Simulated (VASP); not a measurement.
Write the native input for VASP 6.6.1 that does the following.

| Item | Value |
| --- | --- |
| Task | relaxation of cell and atoms |
| Functional | PBE |
| Potentials or basis | VASP PAW PBE potentials, release 64 (Ga_d, Mo_sv) |
| Cutoff | 600 eV |
| k mesh | 6 × 6 × 6 |
| Occupations | gaussian, width 0.2 eV |
| Spin | no spin polarisation |
| Dipole correction | no |
| Further INCAR settings | ALGO = Normal; EDIFF = 1e-06; IBRION = 2; EDIFFG = -0.08; NSW = 36; ISIF = 3 |

The structure of GaMo lies in POSCAR:

```
GaMo
1.0
    3.3333241400      0.0000000000      0.0000000000
    0.0000000000      3.3333241400      0.0000000000
    0.0000000000      0.0000000000      3.2759076700
Ga Mo
1 1
Direct
    0.5000000000      0.5000000000      0.0000000000
    0.5000000000      0.5000000000      0.5000000000
```

The cell was generated, and may not be a known phase.

These files were run (other wordings do the same):

INCAR

```
SYSTEM = GaMo
PREC = Accurate
ENCUT = 600
EDIFF = 1E-6
ISMEAR = 0
SIGMA = 0.2
LREAL = .FALSE.
LASPH = .TRUE.
NELM = 60
ALGO = Normal
ISIF = 3
LWAVE = .FALSE.
LCHARG = .FALSE.
GGA = PE
IBRION = 2
NSW = 36
EDIFFG = -0.08
```

KPOINTS

```
regular mesh
0
G
  6 6 6
  0 0 0
```

Potentials or basis: VASP PAW PBE potentials, release 64 (Ga_d, Mo_sv).

The run is started by

```sh
$ cat potpaw_PBE.64/Ga_d/POTCAR potpaw_PBE.64/Mo_sv/POTCAR > POTCAR
$ mpirun -np 1 vasp_std > vasp.out
```

Results of the run:

The relaxed volume is 17.85 Å³/atom, the relaxed cell is a = 2.616 Å, b = 2.616 Å, c = 5.219 Å, α = 90.00°, β = 90.00°, γ = 90.00° and the space group after relaxing (to 0.1 Å) is P4/mmm (No. 123). The pressure after relaxing is -0.2 GPa and the band gap on the k mesh is zero (an odd number of electrons rules out a gap without spin polarisation).

Caveat: a cell axis changed by over 15 % at a fixed basis, so the end point is rough.

Run time: 5.7 min on 1 thread of Intel(R) Xeon(R) Platinum 8259CL CPU @ 2.50GHz (Skylake/Cascade Lake), on a shared host, peak memory 0.19 GiB.
